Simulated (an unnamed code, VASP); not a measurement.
## MgH2 in VASP and in the unnamed code

```
Mg H
1.0
     4.06779    0.00000    0.00000
     0.00000    4.06779    0.00000
     0.00000    0.00000    2.87636
Mg H
1 2
Direct
  0.00000 0.00000 0.00000
  0.50000 0.00000 0.50000
  0.00000 0.50000 0.50000
```

Change from the starting cell: ordered vacancies on the cation sites of caesium chloride (P4/mmm, No. 123).

Alike in both runs: task relaxation of cell and atoms; functional PBE; k mesh 4 × 4 × 6; occupations gaussian, width 0.1 eV; no spin polarisation.

```csv
,VASP,unnamed code
version,VASP 6.6.1,unnamed code
potentials or method,"VASP PAW PBE potentials, release 64 (Mg, H), cutoff 600 eV","scalar-relativistic, plane waves, PAW"
valence electrons in the cell,4,12
```

```tsv
	VASP	unnamed code	unnamed code less VASP
gap on the k mesh at the Fermi level, each at its own relaxed structure (eV)	none	none	-
relaxed volume (Å³/atom)	9.52	9.67	+0.147
relaxed cell length with the largest relative difference (Å)	3.277	3.305	+0.0282
```

A gap of «none» marks a metal or a gap that the smearing closes. VASP's potentials hold 4 valence electrons a cell and the unnamed code's 12, so a difference there can come from the potentials and not from the codes.

The k mesh is coarse, so the values compare programs but aren't converged. Noted on VASP's run: the volume moved by over 15 %.

Cost of the runs:

- unnamed code: 6 s of wall time on 1 thread of an Arm Neoverse V2, started by `dft run input.yaml --threads 1 --pin off --max-ram 2560MiB --backend cpu --events-out ev --progress --plain --runs-dir out`.

Each time is that of a single run on a host shared with other jobs, which can slow it. The unnamed code's time covers its whole relaxation, of 7 steps. The unnamed code was a development build.
